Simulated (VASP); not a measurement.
# Re12F in VASP: relaxation of the atoms with PBE

Aim: the relaxation of the atoms of Re12F with PBE.

All numbers are computed with VASP 6.6.1; they aren't measurements. Logs are shortened: lines on timing, memory, paths and dates and some standing lists are left out, and cuts for length are marked.

## 1. The cell of the first run

The cell holds a slab with vacuum, 13 atoms: a = 5.520 Å, b = 5.520 Å, c = 17.457 Å, α = 90.00°, β = 90.00°, γ = 60.00°.

## 2. Relaxation of the atoms, PBE

INCAR reads:

```
PREC     = Accurate       # precision mode
ENCUT    = 520            # plane-wave cutoff, eV
EDIFF    = 1E-7           # SCF threshold, eV
ISMEAR   = 0              # smearing method
SIGMA    = 0.15           # smearing width, eV
LREAL    = F              # projectors in reciprocal space
LASPH    = T              # aspherical terms in the spheres
NELM     = 100            # most SCF steps
ALGO     = Normal         # electronic algorithm
ISIF     = 2              # what is computed and relaxed
LWAVE    = F              # write WAVECAR
LCHARG   = F              # write CHGCAR
GGA      = PE             # functional
IBRION   = 2              # ionic algorithm
NSW      = 80             # ionic steps
EDIFFG   = -0.03          # ionic threshold
KPAR     = 4
```

KPOINTS reads:

```
Automatic mesh
0
Gamma
  4 4 1
```

POSCAR reads:

```
Re12F
1.0
    5.5200000000      0.0000000000      0.0000000000
    2.7600000000      4.7804600000      0.0000000000
    0.0000000000      0.0000000000     17.4574000000
Re F
12 1
Selective dynamics
Direct
    0.0000000000      0.0000000000      0.0572823000  F F F
    0.5000000000      0.0000000000      0.0572823000  F F F
    0.0000000000      0.5000000000      0.0572823000  F F F
    0.5000000000      0.5000000000      0.0572823000  F F F
   -0.1666667000      0.3333333000      0.1849474000  T T T
    0.3333333000      0.3333333000      0.1849474000  T T T
   -0.1666667000      0.8333333000      0.1849474000  T T T
    0.3333333000      0.8333333000      0.1849474000  T T T
    0.0000000000      0.0000000000      0.3126124000  T T T
    0.5000000000      0.0000000000      0.3126124000  T T T
    0.0000000000      0.5000000000      0.3126124000  T T T
    0.5000000000      0.5000000000      0.3126124000  T T T
    0.7255616000      0.0201164000      0.4082739000  T T T
```

Potentials or basis: VASP PAW PBE potentials, release 64 (Re, F).

On the command line:

```sh
cat potpaw_PBE.64/Re/POTCAR potpaw_PBE.64/F/POTCAR > POTCAR
mpirun -np 4 vasp_std > vasp.out
```

OUTCAR:

```text
PREC = Accurate
   ENCUT = 520
   EDIFF = 1E-7
   ISMEAR = 0
   LREAL = F
   LASPH = T
   NELM = 100
   ISIF = 2
   GGA = PE
   IBRION = 2
   NSW = 80
   EDIFFG = -0.03

 ion  position               nearest neighbor table
   1  0.000  0.000  0.057-   5 2.74   8 2.74   7 2.74   3 2.76   3 2.76   4 2.76   4 2.76   2 2.76
                             2 2.76
   2  0.500  0.000  0.057-   6 2.74   7 2.74   8 2.74   4 2.76   3 2.76   4 2.76   3 2.76   1 2.76
                             1 2.76
   3  0.000  0.500  0.057-   7 2.74   6 2.74   5 2.74   1 2.76   1 2.76   2 2.76   2 2.76   4 2.76
                             4 2.76
   4  0.500  0.500  0.057-   8 2.74   5 2.74   6 2.74   2 2.76   1 2.76   2 2.76   1 2.76   3 2.76
                             3 2.76
   5  0.833  0.333  0.185-   9 2.74  12 2.74  11 2.74   1 2.74   4 2.74   3 2.74   7 2.76   7 2.76
                             8 2.76   8 2.76   6 2.76   6 2.76
   6  0.333  0.333  0.185-  10 2.74  11 2.74  12 2.74   2 2.74   3 2.74   4 2.74   8 2.76   7 2.76
                             8 2.76   7 2.76   5 2.76   5 2.76
   7  0.833  0.833  0.185-  11 2.74  10 2.74   9 2.74   3 2.74   2 2.74   1 2.74   5 2.76   5 2.76
                             6 2.76   6 2.76   8 2.76   8 2.76
   8  0.333  0.833  0.185-  12 2.74   9 2.74  10 2.74   4 2.74   1 2.74   2 2.74   6 2.76   5 2.76
                             6 2.76   5 2.76   7 2.76   7 2.76
   9  0.000  0.000  0.313-  13 2.22   5 2.74   8 2.74   7 2.74  11 2.76  11 2.76  12 2.76  12 2.76
                            10 2.76  10 2.76
  10  0.500  0.000  0.313-  13 2.12   6 2.74   7 2.74   8 2.74  12 2.76  11 2.76  12 2.76  11 2.76
                             9 2.76   9 2.76
  11  0.000  0.500  0.313-   7 2.74   6 2.74   5 2.74   9 2.76   9 2.76  10 2.76  10 2.76  12 2.76
                            12 2.76
  12  0.500  0.500  0.313-   8 2.74   5 2.74   6 2.74  10 2.76   9 2.76  10 2.76   9 2.76  11 2.76
                            11 2.76
  13  0.726  0.020  0.408-  10 2.12   9 2.22

  LATTYP: Found a hexagonal cell.
 ALAT       =     5.5199998018
 C/A-ratio  =     3.1625725773

  Lattice vectors:

 A1 = (  -2.7600000000,  -4.7804600000,   0.0000000000)
 A2 = (   5.5200000000,   0.0000000000,   0.0000000000)
 A3 = (   0.0000000000,   0.0000000000,  17.4574000000)

Analysis of symmetry for initial positions (statically):
=====================================================================
 Subroutine PRICEL returns:
 Original cell was already a primitive cell.

 Routine SETGRP: Setting up the symmetry group for a
 hexagonal supercell.

 Subroutine GETGRP returns: Found  1 space group operations
 (whereof  1 operations were pure point group operations)
 out of a pool of 24 trial point group operations.

The static configuration has the point symmetry C_1 .

Analysis of symmetry for dynamics (positions and initial velocities):
=====================================================================
 Subroutine PRICEL returns:
 Original cell was already a primitive cell.

 Routine SETGRP: Setting up the symmetry group for a
 hexagonal supercell.

 Subroutine GETGRP returns: Found  1 space group operations
 (whereof  1 operations were pure point group operations)
 out of a pool of 24 trial point group operations.

The dynamic configuration has the point symmetry C_1 .

Analysis of constrained symmetry for selective dynamics:
=====================================================================
 Subroutine PRICEL returns:
 Original cell was already a primitive cell.

 Routine SETGRP: Setting up the symmetry group for a
 hexagonal supercell.

 Subroutine GETGRP returns: Found  1 space group operations
 (whereof  1 operations were pure point group operations)
 out of a pool of 24 trial point group operations.

The constrained configuration has the point symmetry C_1 .

 Subroutine INISYM returns: Found  1 space group operations
 (whereof  1 operations are pure point group operations),
 and found     1 'primitive' translations

----------------------------------------------------------------------------------------

                                     Primitive cell

  volume of cell :     460.6683

  direct lattice vectors                    reciprocal lattice vectors
     5.520000000  0.000000000  0.000000000     0.181159420 -0.104592445  0.000000000
     2.760000000  4.780460000  0.000000000     0.000000000  0.209184890  0.000000000
     0.000000000  0.000000000 17.457400000     0.000000000  0.000000000  0.057282299

[... 35 lines left out ...]

 KPOINTS: Automatic mesh

Automatic generation of k-mesh.
 Grid dimensions read from file:
 generate k-points for:    4    4    1

 Generating k-lattice:

  Cartesian coordinates                     Fractional coordinates (reciprocal lattice)
     0.045289855 -0.026148111  0.000000000     0.250000000  0.000000000  0.000000000
     0.000000000  0.052296223  0.000000000     0.000000000  0.250000000  0.000000000
     0.000000000  0.000000000  0.057282299     0.000000000  0.000000000  1.000000000

  Length of vectors
     0.052296221  0.052296223  0.057282299

  Shift w.r.t. Gamma in fractional coordinates (k-lattice)
     0.000000000  0.000000000  0.000000000

 Subroutine IBZKPT returns following result:
 ===========================================

 Found     10 irreducible k-points:

 Following reciprocal coordinates:
            Coordinates               Weight
  0.000000  0.000000  0.000000      1.000000
  0.250000 -0.000000  0.000000      2.000000
  0.250000  0.250000  0.000000      2.000000
  0.000000  0.250000  0.000000      2.000000
  0.500000 -0.000000  0.000000      1.000000
  0.500000  0.500000  0.000000      1.000000
  0.000000  0.500000  0.000000      1.000000
  0.500000  0.250000  0.000000      2.000000
  0.250000  0.500000  0.000000      2.000000
 -0.250000  0.250000  0.000000      2.000000
   k-points           NKPTS =     10   k-points in BZ     NKDIM =     10   number of bands    NBANDS=     54
   number of dos      NEDOS =    301   number of ions     NIONS =     13
   total plane-waves  NPLWV = 246960
   dimension x,y,z NGX =    42 NGY =   42 NGZ =  140
   dimension x,y,z NGXF=    84 NGYF=   84 NGZF=  280
   ions per type =              12   1
   NGX,Y,Z   is equivalent  to a cutoff of  12.65, 12.65, 13.33 a.u.
   NGXF,Y,Z  is equivalent  to a cutoff of  25.30, 25.30, 26.66 a.u.
 SYSTEM =  unknown system
   PREC   = accura    normal or accurate (medium, high low for compatibility)
   ISTART =      0    job   : 0-new  1-cont  2-samecut
   ICHARG =      2    charge: 1-file 2-atom 10-const
   ISPIN  =      1    spin polarized calculation?
   LNONCOLLINEAR =      F non collinear calculations
   LSORBIT =      F    spin-orbit coupling
   LASPH  =      T    aspherical Exc in radial PAW
   ENCUT  =  520.0 eV  38.22 Ry    6.18 a.u.  10.26 10.26 32.46*2*pi/ulx,y,z
   NELM   =    100;   NELMIN=  2; NELMDL= -5     # of ELM steps
   EDIFF  = 0.1E-06   stopping-criterion for ELM
   LREAL  =      F    real-space projection
   EDIFFG = -.3E-01   stopping-criterion for IOM
   NSW    =     80    number of steps for IOM
   IBRION =      2    ionic relax: 0-MD 1-quasi-New 2-CG
   NFREE  =      1    steps in history (QN), initial steepest desc. (CG)
   ISIF   =      2    stress and relaxation
   ISYM   =      2    0-nonsym 1-usesym 2-fastsym
   POTIM  = 0.5000    time-step for ionic-motion
   TEBEG  =    0.0;   TEEND  =   0.0 temperature during run
   PSTRESS=    0.0 pullay stress
   NELECT =      91.0000    total number of electrons
   NUPDOWN=      -1.0000    fix difference up-down
   EMIN   =  10.00;   EMAX   =-10.00  energy-range for DOS
   EFERMI =   0.00;   METHOD = LEGACY
   ISMEAR =     0;   SIGMA  =   0.15  broadening in eV -4-tet -1-fermi 0-gaus
   EFERMI_NEDOS =   21; number of points for ismear=-14 and -15
   IALGO  =     38    algorithm
   IMIX   =      4    mixing-type and parameters
     AMIX     =   0.40;   BMIX     =  1.00
     AMIX_MAG =   1.60;   BMIX_MAG =  1.00
  volume/ion in A,a.u.               =      35.44       239.13
  Fermi-wavevector in a.u.,A,eV,Ry     =   0.953438  1.801737 12.368298  0.909044
  Thomas-Fermi vector in A             =   2.082093
   LORBIT       =      0    0 simple, 1 ext, 2 COOP (PROOUT), +10 PAW based schemes
   GGA     = PE    functional components
   LHFCALC =     F    Hartree Fock is set to
   AEXX    =    0.0000 exact exchange contribution
   IVDW    =     0    specifies the selected vdW correction
   LEPSILON=     F    determine dielectric tensor
   LRPA    =     F    only Hartree local field effects (RPA)
 conjugate gradient relaxation of ions
 non-spin polarized calculation
 Gauss-broadening in eV      SIGMA  =   0.15
  energy-cutoff  :      520.00
  volume of cell :      460.67
 maximum number of plane-waves:     12456
 NGX is ok and might be reduce to    42

--------------------------------------- Ionic step        1  -------------------------------------------

 number of electron      90.9999995 magnetization

 Free energy of the ion-electron system (eV)
  ---------------------------------------------------
  ext. energy  EPLUGINS =         0.00000000
  ---------------------------------------------------
  free energy    TOTEN  =      -144.23239857 eV

  energy without entropy =     -144.06960729  energy(sigma->0) =     -144.15100293

------------------------ aborting loop because EDIFF is reached ----------------------------------------

  FORCE on cell =-STRESS in cart. coord.  units (eV):
  Direction    XX          YY          ZZ          XY          YZ          ZX
  --------------------------------------------------------------------------------------
  -------------------------------------------------------------------------------------
  Total      -14.6413180    -14.0520317    -11.2596776      0.0906911      1.0356647      0.4581136
  in kB      -50.9216450    -48.8721421    -39.1604982      0.3154183      3.6019812      1.5932923
  external PRESSURE =     -46.3180951 kB  Pullay stress =       0.0000000 kB
[... 122 lines left out ...]
  FREE ENERGIE OF THE ION-ELECTRON SYSTEM (eV)
  ---------------------------------------------------
  free  energy   TOTEN  =      -144.4187079119 eV

  energy  without entropy=     -144.2449025044  energy(sigma->0) =     -144.33180521

[... ionic steps 4 to 18 ...]

--------------------------------------- Ionic step       19  -------------------------------------------

 number of electron      91.0000001 magnetization

------------------------ aborting loop because EDIFF is reached ----------------------------------------
[... 89 lines left out ...]
--------------------------------------- Ionic step       21  -------------------------------------------

 number of electron      90.9999998 magnetization

 Free energy of the ion-electron system (eV)
  ---------------------------------------------------
  ext. energy  EPLUGINS =         0.00000000
  ---------------------------------------------------
  free energy    TOTEN  =      -144.54317821 eV

  energy without entropy =     -144.36471643  energy(sigma->0) =     -144.45394732

 E-fermi :   0.1056     XC(G=0):  -6.5491

 val. band max:        0.0527540041   @ k =   0.5000   0.5000   0.0000
 cond. band min:       0.1151107301   @ k =   0.0000   0.2500   0.0000
 fundamental gap:      0.0623567260
 Fermi energy:         0.1056049450

 k-point     1 :       0.0000    0.0000    0.0000
  band No.  band energies     occupation
      1     -23.7954      2.00000
      2      -9.1597      2.00000
      3      -7.3523      2.00000
      4      -6.7183      2.00000
      5      -6.3911      2.00000
      6      -6.3005      2.00000
[... 599 lines left out ...]
  FREE ENERGIE OF THE ION-ELECTRON SYSTEM (eV)
  ---------------------------------------------------
  free  energy   TOTEN  =      -144.5431782105 eV

  energy  without entropy=     -144.3647164327  energy(sigma->0) =     -144.45394732

 reached required accuracy - stopping structural energy minimisation
```

Run time: 67 min. Hardware: 4 MPI ranks of Intel Xeon Platinum 8375C at 2.90GHz (Ice Lake), shared host; peak memory 0.72 GiB.

What came out:

* Free energy: -144.5432 eV
* Energy gained by relaxing: 23.9 meV/atom
* Ionic steps: 21
* Band gap on the k mesh: zero (an odd number of electrons rules out a gap without spin polarisation)

The path:
```tsv
step	energy change (eV)	largest force on free atoms (eV/Å)	pressure (GPa)
1	0.0000	1.4046	-4.63
2	-0.1628	0.7506	-3.97
3	-0.1863	0.6051	-3.53
4	-0.2529	0.4427	-3.10
5	-0.2679	0.4257	-2.73
6	-0.2924	0.1932	-2.62
7	-0.2927	0.2055	-2.60
8	-0.2985	0.1448	-2.44
9	-0.2998	0.1510	-2.33
10	-0.3031	0.0911	-2.19
11	-0.3033	0.1209	-2.15
12	-0.3056	0.1104	-2.07
13	-0.3058	0.1063	-2.04
14	-0.3072	0.0676	-2.03
15	-0.3076	0.1063	-2.02
16	-0.3086	0.0668	-2.03
17	-0.3094	0.0801	-2.04
18	-0.3095	0.0915	-2.04
19	-0.3104	0.0373	-2.07
20	-0.3105	0.0401	-2.08
21	-0.3108	0.0259	-2.10
```

Final structure:
```cif
data_structure
_symmetry_space_group_name_H-M 'P 1'
_symmetry_Int_Tables_number 1
_cell_length_a 5.5200
_cell_length_b 5.5200
_cell_length_c 17.4574
_cell_angle_alpha 90.000
_cell_angle_beta 90.000
_cell_angle_gamma 60.000
_cell_volume 460.67
loop_
_atom_site_label
_atom_site_type_symbol
_atom_site_fract_x
_atom_site_fract_y
_atom_site_fract_z
_atom_site_occupancy
Re1 Re 0.00000 0.00000 0.05728 1
Re2 Re 0.50000 0.00000 0.05728 1
Re3 Re 0.00000 0.50000 0.05728 1
Re4 Re 0.50000 0.50000 0.05728 1
Re5 Re 0.83713 0.32664 0.18081 1
Re6 Re 0.33550 0.32663 0.18079 1
Re7 Re 0.83368 0.83220 0.18201 1
Re8 Re 0.33225 0.83522 0.17960 1
Re9 Re 0.98981 0.00331 0.31042 1
Re10 Re 0.50659 0.00314 0.31032 1
Re11 Re 0.00557 0.48736 0.30296 1
Re12 Re 0.48764 0.52311 0.30104 1
F1 F 0.72862 0.04400 0.40869 1
```

Caveat: there is no dipole correction, which matters where the two faces differ; spin-orbit coupling is left out, which moves the levels of the heavy elements.

The gap in the log of VASP goes by the Fermi energy; the results here count the filled bands.